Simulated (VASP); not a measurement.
# Rh (Fm-3m) in VASP: single point with PBE

Aim: the single point of Rh with PBE.

Everything below comes from runs of VASP 6.6.1. Logs are shortened: lines on timing, memory, paths and dates and some standing lists are left out, and cuts for length are marked.

## Step 1: The cell of the first run

The structure is cubic, space group Fm-3m (No. 225). Conventional cell: a = 3.830 Å, b = 3.830 Å, c = 3.830 Å, α = 90.00°, β = 90.00°, γ = 90.00°. Within 3.6 Å of Rh (site symmetry m-3m) lie 12 Rh at 2.71 Å.

## Step 2: Single point, PBE

File INCAR:

```
PREC     = Accurate       # precision mode
ENCUT    = 500            # plane-wave cutoff, eV
EDIFF    = 1E-6           # SCF threshold, eV
ISMEAR   = 0              # smearing method
SIGMA    = 0.1            # smearing width, eV
LREAL    = F              # projectors in reciprocal space
LASPH    = T              # aspherical terms in the spheres
NELM     = 120            # most SCF steps
ALGO     = Normal         # electronic algorithm
ISIF     = 2              # what is computed and relaxed
LWAVE    = F              # write WAVECAR
LCHARG   = F              # write CHGCAR
GGA      = PE             # functional
NBANDS   = 14             # bands
GGA_COMPAT= F
```

File KPOINTS:

```
Automatic mesh
0
Gamma
  18 18 18
```

File POSCAR:

```
Rh
1.0
    0.0000000000      1.9150505787      1.9150505787
    1.9150505787      0.0000000000      1.9150505787
    1.9150505787      1.9150505787      0.0000000000
Rh
1
Direct
    0.0000000000      0.0000000000      0.0000000000
```

Potentials or basis: VASP PAW PBE potentials, release 64 (Rh_pv).

On the command line:

```sh
$ cat potpaw_PBE.64/Rh_pv/POTCAR > POTCAR
$ mpirun -np 1 vasp_std > vasp.out
```

OUTCAR:

```text
PREC = Accurate
   ENCUT = 500
   EDIFF = 1E-6
   ISMEAR = 0
   LREAL = F
   LASPH = T
   NELM = 120
   ISIF = 2
   GGA = PE

 ion  position               nearest neighbor table
   1  0.000  0.000  0.000-

  LATTYP: Found a face centered cubic cell.
 ALAT       =     3.8301011574

  Lattice vectors:

 A1 = (   0.0000000000,   1.9150505787,   1.9150505787)
 A2 = (   1.9150505787,   0.0000000000,   1.9150505787)
 A3 = (   1.9150505787,   1.9150505787,   0.0000000000)

Analysis of symmetry for initial positions (statically):
=====================================================================
 Subroutine PRICEL returns:
 Original cell was already a primitive cell.

 Routine SETGRP: Setting up the symmetry group for a
 face centered cubic supercell.

 Subroutine GETGRP returns: Found 48 space group operations
 (whereof 48 operations were pure point group operations)
 out of a pool of 48 trial point group operations.

The static configuration has the point symmetry O_h .

Analysis of symmetry for dynamics (positions and initial velocities):
=====================================================================
 Subroutine PRICEL returns:
 Original cell was already a primitive cell.

 Routine SETGRP: Setting up the symmetry group for a
 face centered cubic supercell.

 Subroutine GETGRP returns: Found 48 space group operations
 (whereof 48 operations were pure point group operations)
 out of a pool of 48 trial point group operations.

The dynamic configuration has the point symmetry O_h .

 Subroutine INISYM returns: Found 48 space group operations
 (whereof 48 operations are pure point group operations),
 and found     1 'primitive' translations

----------------------------------------------------------------------------------------

                                     Primitive cell

  volume of cell :      14.0466

  direct lattice vectors                    reciprocal lattice vectors
     0.000000000  1.915050579  1.915050579    -0.261089710  0.261089710  0.261089710
     1.915050579  0.000000000  1.915050579     0.261089710 -0.261089710  0.261089710
     1.915050579  1.915050579  0.000000000     0.261089710  0.261089710 -0.261089710

  length of vectors
     2.708290501  2.708290501  2.708290501     0.452220643  0.452220643  0.452220643

  position of ions in fractional coordinates (direct lattice)
     0.000000000  0.000000000  0.000000000

  ion indices of the primitive-cell ions
   primitive index   ion index
                 1           1

----------------------------------------------------------------------------------------

 KPOINTS: Automatic mesh

Automatic generation of k-mesh.
 Grid dimensions read from file:
 generate k-points for:   18   18   18

 Generating k-lattice:

  Cartesian coordinates                     Fractional coordinates (reciprocal lattice)
    -0.014504984  0.014504984  0.014504984     0.055555556  0.000000000  0.000000000
     0.014504984 -0.014504984  0.014504984     0.000000000  0.055555556  0.000000000
     0.014504984  0.014504984 -0.014504984     0.000000000  0.000000000  0.055555556

  Length of vectors
     0.025123369  0.025123369  0.025123369

  Shift w.r.t. Gamma in fractional coordinates (k-lattice)
     0.000000000  0.000000000  0.000000000

 Subroutine IBZKPT returns following result:
 ===========================================

 Found    195 irreducible k-points:

 Following reciprocal coordinates:
            Coordinates               Weight
  0.000000  0.000000  0.000000      1.000000
  0.055556  0.000000  0.000000      8.000000
  0.111111  0.000000  0.000000      8.000000
  0.166667  0.000000  0.000000      8.000000
  0.222222  0.000000  0.000000      8.000000
  0.277778  0.000000  0.000000      8.000000
[... 16 lines left out ...]
 -0.277778  0.055556  0.000000     24.000000
 -0.222222  0.055556  0.000000     24.000000
 [... further k-points ...]
   k-points           NKPTS =    195   k-points in BZ     NKDIM =    195   number of bands    NBANDS=     14
   number of dos      NEDOS =    301   number of ions     NIONS =      1
   total plane-waves  NPLWV =   8000
   dimension x,y,z NGX =    20 NGY =   20 NGZ =   20
   dimension x,y,z NGXF=    40 NGYF=   40 NGZF=   40
   ions per type =               1
   NGX,Y,Z   is equivalent  to a cutoff of  12.28, 12.28, 12.28 a.u.
   NGXF,Y,Z  is equivalent  to a cutoff of  24.55, 24.55, 24.55 a.u.
 SYSTEM =  unknown system
   PREC   = accura    normal or accurate (medium, high low for compatibility)
   ISTART =      0    job   : 0-new  1-cont  2-samecut
   ICHARG =      2    charge: 1-file 2-atom 10-const
   ISPIN  =      1    spin polarized calculation?
   LNONCOLLINEAR =      F non collinear calculations
   LSORBIT =      F    spin-orbit coupling
   LASPH  =      T    aspherical Exc in radial PAW
   ENCUT  =  500.0 eV  36.75 Ry    6.06 a.u.   4.94  4.94  4.94*2*pi/ulx,y,z
   NELM   =    120;   NELMIN=  2; NELMDL= -5     # of ELM steps
   EDIFF  = 0.1E-05   stopping-criterion for ELM
   LREAL  =      F    real-space projection
   EDIFFG = 0.1E-04   stopping-criterion for IOM
   NSW    =      0    number of steps for IOM
   IBRION =     -1    ionic relax: 0-MD 1-quasi-New 2-CG
   NFREE  =      0    steps in history (QN), initial steepest desc. (CG)
   ISIF   =      2    stress and relaxation
   ISYM   =      2    0-nonsym 1-usesym 2-fastsym
   POTIM  = 0.5000    time-step for ionic-motion
   TEBEG  =    0.0;   TEEND  =   0.0 temperature during run
   PSTRESS=    0.0 pullay stress
   NELECT =      15.0000    total number of electrons
   NUPDOWN=      -1.0000    fix difference up-down
   EMIN   =  10.00;   EMAX   =-10.00  energy-range for DOS
   EFERMI =   0.00;   METHOD = LEGACY
   ISMEAR =     0;   SIGMA  =   0.10  broadening in eV -4-tet -1-fermi 0-gaus
   EFERMI_NEDOS =   21; number of points for ismear=-14 and -15
   IALGO  =     38    algorithm
   IMIX   =      4    mixing-type and parameters
     AMIX     =   0.40;   BMIX     =  1.00
     AMIX_MAG =   1.60;   BMIX_MAG =  1.00
  volume/ion in A,a.u.               =      14.05        94.79
  Fermi-wavevector in a.u.,A,eV,Ry     =   1.673330  3.162136 38.096778  2.800034
  Thomas-Fermi vector in A             =   2.758321
   LORBIT       =      0    0 simple, 1 ext, 2 COOP (PROOUT), +10 PAW based schemes
   GGA     = PE    functional components
   LHFCALC =     F    Hartree Fock is set to
   AEXX    =    0.0000 exact exchange contribution
   IVDW    =     0    specifies the selected vdW correction
   LEPSILON=     F    determine dielectric tensor
   LRPA    =     F    only Hartree local field effects (RPA)
 non-spin polarized calculation
 Gauss-broadening in eV      SIGMA  =   0.10
  energy-cutoff  :      500.00
  volume of cell :       14.05
 maximum number of plane-waves:       368
   NGX =  9   NGY =  9   NGZ =  9

 number of electron      15.0000003 magnetization

 Free energy of the ion-electron system (eV)
  ---------------------------------------------------
  ext. energy  EPLUGINS =         0.00000000
  ---------------------------------------------------
  free energy    TOTEN  =        -7.26166197 eV

  energy without entropy =       -7.25449660  energy(sigma->0) =       -7.25807928

 E-fermi :  11.5165     XC(G=0): -13.8946

 val. band max:       11.5163153210   @ k =   0.5000   0.3889   0.0556
 cond. band min:      11.5244450656   @ k =  -0.4444   0.3333   0.1667
 fundamental gap:      0.0081297445
 Fermi energy:        11.5165020465

 k-point     1 :       0.0000    0.0000    0.0000
  band No.  band energies     occupation
      1     -34.8341      2.00000
      2     -34.8341      2.00000
      3     -34.8341      2.00000
      4       3.7131      2.00000
      5       8.5343      2.00000
      6       8.5343      2.00000
      7       8.5343      2.00000
      8      10.5493      2.00000
      9      10.5493      2.00000
     10      27.5240      0.00000
     11      32.0972      0.00000
     12      32.8630      0.00000
     13      32.8630      0.00000
     14      32.8630      0.00000

 k-point     2 :       0.0556    0.0000    0.0000
  band No.  band energies     occupation
      1     -34.8552      2.00000
      2     -34.8369      2.00000
      3     -34.8369      2.00000
      4       3.8352      2.00000
      5       8.4809      2.00000
      6       8.5817      2.00000
      7       8.5817      2.00000
      8      10.5230      2.00000
      9      10.5230      2.00000
     10      27.6975      0.00000
     11      32.0882      0.00000
     12      32.1717      0.00000
     13      33.0381      0.00000
     14      33.0381      0.00000

 k-point     3 :       0.1111    0.0000    0.0000
  band No.  band energies     occupation
      1     -34.9159      2.00000
      2     -34.8452      2.00000
      3     -34.8452      2.00000
      4       4.1863      2.00000
      5       8.3470      2.00000
      6       8.7056      2.00000
      7       8.7056      2.00000
      8      10.4664      2.00000
      9      10.4664      2.00000
     10      28.1575      0.00000
     11      30.7088      0.00000
     12      32.0989      0.00000
     13      33.5457      0.00000
     14      33.5457      0.00000

 k-point     4 :       0.1667    0.0000    0.0000
  band No.  band energies     occupation
      1     -35.0082      2.00000
      2     -34.8578      2.00000
      3     -34.8578      2.00000
      4       4.7087      2.00000
      5       8.2163      2.00000
      6       8.8443      2.00000
      7       8.8443      2.00000
      8      10.4506      2.00000
      9      10.4506      2.00000
     10      28.6225      0.00000
     11      29.1711      0.00000
     12      32.0976      0.00000
     13      34.3290      0.00000
     14      34.3290      0.00000

 k-point     5 :       0.2222    0.0000    0.0000
  band No.  band energies     occupation
      1     -35.1202      2.00000
      2     -34.8733      2.00000
      3     -34.8733      2.00000
      4       5.2654      2.00000
      5       8.2521      2.00000
      6       8.9025      2.00000
      7       8.9025      2.00000
      8      10.5773      2.00000
      9      10.5773      2.00000
     10      27.3220      0.00000
     11      29.0826      0.00000
[... 276 lines left out ...]
 k-point    22 :      -0.3333    0.0556    0.0000
  band No.  band energies     occupation
      1     -35.3763      2.00000
      2     -34.9318      2.00000
      3     -34.9047      2.00000
      4       5.8070      2.00000
      5       8.6211      2.00000
      6       8.7239      2.00000
      7       9.6598      2.00000
      8      11.1782      2.00000
      9      11.9854      0.00000
     10      23.1815      0.00000
     11      28.0566      0.00000
     12      32.0970      0.00000
     13      33.0606      0.00000
     14      35.0461      0.00000

 k-point    23 :      -0.2778    0.0556    0.0000
  band No.  band energies     occupation
      1     -35.2752      2.00000
      2     -34.9181      2.00000
      3     -34.8884      2.00000
      4       5.7898      2.00000
      5       8.6635      2.00000
      6       8.8640      2.00000
      7       8.8744      2.00000
      8      10.7272      2.00000
      9      11.4607      1.57006
     10      25.0343      0.00000
     11      28.6955      0.00000
     12      32.0973      0.00000
     13      33.8696      0.00000
     14      36.4310      0.00000

 k-point    24 :      -0.2222    0.0556    0.0000
  band No.  band energies     occupation
      1     -35.1617      2.00000
      2     -34.9012      2.00000
      3     -34.8717      2.00000
      4       5.5221      2.00000
      5       8.2010      2.00000
      6       8.9138      2.00000
      7       8.9648      2.00000
      8      10.3676      2.00000
      9      11.0246      2.00000
     10      26.8220      0.00000
     11      29.1337      0.00000
     12      32.0973      0.00000
     13      34.1678      0.00000
     14      36.0331      0.00000

 [... further k-points ...]
[... 5 lines left out ...]
  --------------------------------------------------------------------------------------
  -------------------------------------------------------------------------------------
  Total        0.0040931      0.0040931      0.0040931     -0.0000000     -0.0000000      0.0000000
  in kB        0.4668628      0.4668628      0.4668628     -0.0000000     -0.0000000      0.0000000
  external PRESSURE =       0.4668628 kB  Pullay stress =       0.0000000 kB

 VOLUME and BASIS-vectors are now :
 -----------------------------------------------------------------------------
  energy-cutoff  :      500.00
  volume of cell :       14.05
      direct lattice vectors                 reciprocal lattice vectors
     0.000000000  1.915050579  1.915050579    -0.261089710  0.261089710  0.261089710
     1.915050579  0.000000000  1.915050579     0.261089710 -0.261089710  0.261089710
     1.915050579  1.915050579  0.000000000     0.261089710  0.261089710 -0.261089710

 POSITION                                       TOTAL-FORCE (eV/Angst)
 -----------------------------------------------------------------------------------
      0.00000      0.00000      0.00000        -0.000000     -0.000000      0.000000
 -----------------------------------------------------------------------------------
    total drift:                                0.000000      0.000000      0.000000

  FREE ENERGIE OF THE ION-ELECTRON SYSTEM (eV)
  ---------------------------------------------------
  free  energy   TOTEN  =        -7.2616619663 eV

  energy  without entropy=       -7.2544965955  energy(sigma->0) =       -7.25807928
```

It took 44 s on 1 thread of Intel Xeon 8481C, shared host; peak memory 0.14 GiB.

What came out:

```yaml
Free_energy: -7.2617 eV
Pressure: 0.0 GPa
Band_gap_on_the_k_mesh: zero (an odd number of electrons rules out a gap without spin polarisation)
```

Levels at points of the mesh, in eV from the Fermi level:
| k point | band 4 | band 5 | band 6 | band 7 | band 8 | band 9 | band 10 | band 11 |
| --- | --- | --- | --- | --- | --- | --- | --- | --- |
| (0.00, 0.00, 0.00) | -7.80 | -2.98 | -2.98 | -2.98 | -0.97 | -0.97 | 16.01 | 20.58 |
| (0.50, 0.00, 0.00) | -5.94 | -3.06 | -3.06 | 0.54 | 0.54 | 0.76 | 8.42 | 15.50 |
| (0.50, 0.50, 0.00) | -6.12 | -5.76 | 0.51 | 0.94 | 0.94 | 3.24 | 12.00 | 13.20 |
